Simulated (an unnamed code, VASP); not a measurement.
**One calculation of La3Pb, two programs**

```
La Pb
1.0
     5.10891    0.03972   -0.01838
     0.03972    5.04812    0.11181
    -0.01838    0.11181    5.06541
La Pb
3 1
Direct
  0.47629 0.53076 0.99323
  0.51720 0.99929 0.49765
  0.02685 0.49186 0.51181
  0.97395 0.00219 0.02104
```

Alike in both runs: task single point; functional LDA; k mesh 3 × 3 × 3; no spin polarisation.

|  | VASP | unnamed code |
| --- | --- | --- |
| version | VASP 6.6.1 | unnamed code |
| potentials or method | VASP PAW LDA potentials, release 64 (La, Pb_d), cutoff 520 eV | plane waves, PAW |
| occupations | methfessel-paxton of order 1, width 0.1 eV | cold |
| valence electrons in the cell | 47 | 47 |

```tsv
	VASP	unnamed code	unnamed code less VASP
pressure (GPa)	-2.9	-2.8	+0.05
traceless stress, the component that is largest in VASP (GPa)	-0.58	-0.62	-0.037
rms of the force components (eV/Å)	0.245	0.251	+0.0053
```

LDA's correlation is that of Perdew and Zunger in VASP and of Perdew and Wang (1992) in the unnamed code. Atom by atom the forces differ by 0.008 eV/Å (rms over components). The unnamed code's warnings: stress scf threshold loose.

The k mesh is coarse, so the values compare programs but aren't converged. Neither program's run includes spin-orbit coupling.
